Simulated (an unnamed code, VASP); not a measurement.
# One calculation of NaI, two programs

```
Na I
1.0
     0.00000    3.23640    3.23640
     3.23640    0.00000    3.23640
     3.23640    3.23640    0.00000
Na I
1 1
Direct
  0.02317 0.97683 0.97683
  0.50000 0.50000 0.50000
```

Alike in both runs: task single point; functional PBE; k mesh 6 × 6 × 6; occupations gaussian, width 0.05 eV; no spin polarisation.

```csv
,VASP,unnamed code
version,VASP 6.6.1,unnamed code
potentials or method,"VASP PAW PBE potentials, release 64 (Na_pv, I)","scalar-relativistic, plane waves, PAW"
plane-wave cutoff (eV),500,420
valence electrons in the cell,14,26
```

The unnamed code gave:

* gap on the k mesh at the Fermi level (eV): 3.65
* least direct gap on the mesh (eV): 3.65
* pressure (GPa): 0.5
* traceless stress, the component that is largest in VASP (GPa): 0.29
* rms of the force components (eV/Å): 0.084

Problem. Estimate VASP's values.

Solution. gap on the k mesh at the Fermi level (eV): 3.64; least direct gap on the mesh (eV): 3.64; pressure (GPa): 0.6; traceless stress, the component that is largest in VASP (GPa): 0.29; rms of the force components (eV/Å): 0.085.

Atom by atom the forces differ by 0.001 eV/Å (rms over components). The functional is the same, so the differences come from potentials, cutoffs and numerics. VASP's potentials hold 14 valence electrons a cell and the unnamed code's 26, so a difference there can come from the potentials and not from the codes.

Spin-orbit coupling is off throughout.

Run times:

|  | VASP | unnamed code |
| --- | --- | --- |
| wall time | not given | 2.7 s |
| run on | 1 core | 1 thread |
| processor | AMD EPYC 7R13 | Arm Neoverse V2 |
| launch command | `mpirun -np 1 vasp_std > vasp.out` | `dft run input.yaml --threads 1 --pin off --max-ram 2560MiB --backend cpu --events-out ev --progress --plain --runs-dir out` |

Each run was timed once on a host shared with other jobs, which can slow it. A time includes anything else that the run computed. The unnamed code was a development build. These times show the scale of the cost.
